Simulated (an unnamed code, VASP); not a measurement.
# Two plane-wave programs on AlN

INCAR

```
PREC     = Accurate       # precision mode
ENCUT    = 600            # plane-wave cutoff, eV
EDIFF    = 1E-7           # SCF threshold, eV
ISMEAR   = 0              # smearing method
SIGMA    = 0.1            # smearing width, eV
LREAL    = F              # projectors in reciprocal space
LASPH    = T              # aspherical terms in the spheres
NELM     = 100            # most SCF steps
ALGO     = Normal         # electronic algorithm
ISIF     = 3              # what is computed and relaxed
LWAVE    = F              # write WAVECAR
LCHARG   = F              # write CHGCAR
GGA      = PE             # functional
IBRION   = 2              # ionic algorithm
NSW      = 90             # ionic steps
EDIFFG   = -0.04          # ionic threshold
```

The input KPOINTS:

```
regular mesh
0
Gamma
  6 6 6
```

File POSCAR:

```
AlN
1.0
    3.4191246600      0.0000000000      0.0000000000
   -1.7095623300      2.9610488100      0.0000000000
    0.0000000000      0.0000000000      3.0555496700
Al N
1 1
Direct
    0.0000000000      0.0000000000      0.5000000000
    0.0000000000      0.0000000000      0.0000000000
```

Input for the unnamed code:

```yaml
crystal:
  lattice:
    - [3.41912466, 0.0, 0.0]
    - [-1.70956233, 2.96104881, 0.0]
    - [0.0, 0.0, 3.05554967]
  atoms:
    - { symbol: Al, position: [0.0, 0.0, 0.5] }
    - { symbol: "N", position: [0.0, 0.0, 0.0] }
basis:
  ecutwfc: 420
kpoints:
  mp_grid: { grid: [6, 6, 6] }
hamiltonian:
  xc: pbe
scf:
  occupations: { method: gaussian, width: 0.1 }
  lower_state_search: "off"
output:
  forces: true
  stress: true
  eigenvalues: true
relax:
  adjacent_minimum: "off"
  f_tol: 0.04
  max_steps: 70
  cell: { stress_tol: 0.4 }
```

Alike in both runs: task relaxation of cell and atoms; functional PBE; k mesh 6 × 6 × 6; occupations gaussian, width 0.1 eV; no spin polarisation.

|  | VASP | unnamed code |
| --- | --- | --- |
| version | VASP 6.6.1 | unnamed code |
| potentials or method | VASP PAW PBE potentials, release 64 (Al, N), cutoff 600 eV | scalar-relativistic, plane waves, PAW |
| valence electrons in the cell | 8 | 8 |

VASP gave:

| Property | Result |
| --- | --- |
| gap on the k mesh at the Fermi level, each at its own relaxed structure (eV) | 0.30 |
| relaxed volume (Å³/atom) | 25.05 |
| relaxed cell length with the largest relative difference (Å) | 4.141 |

What did the unnamed code give for the same quantities?

gap on the k mesh at the Fermi level, each at its own relaxed structure (eV): 0.86; relaxed volume (Å³/atom): 29.88; relaxed cell length with the largest relative difference (Å): 4.522.

One of these differences is far larger than is usual between the two programs; its cause wasn't traced.

Noted on VASP's run: the volume moved by over 15 %.

Time and hardware:

- unnamed code: 24 s of wall time on 1 thread of an Intel Xeon at 2.7 GHz, started by `dft run input.yaml --threads 1 --pin off --max-ram 2560MiB --backend cpu --events-out ev --progress --plain --runs-dir out`.

Each time is that of a single run on a host shared with other jobs, which can slow it. The unnamed code's time covers its whole relaxation, of 14 steps. The unnamed code was a development build. These times show the scale of the cost.
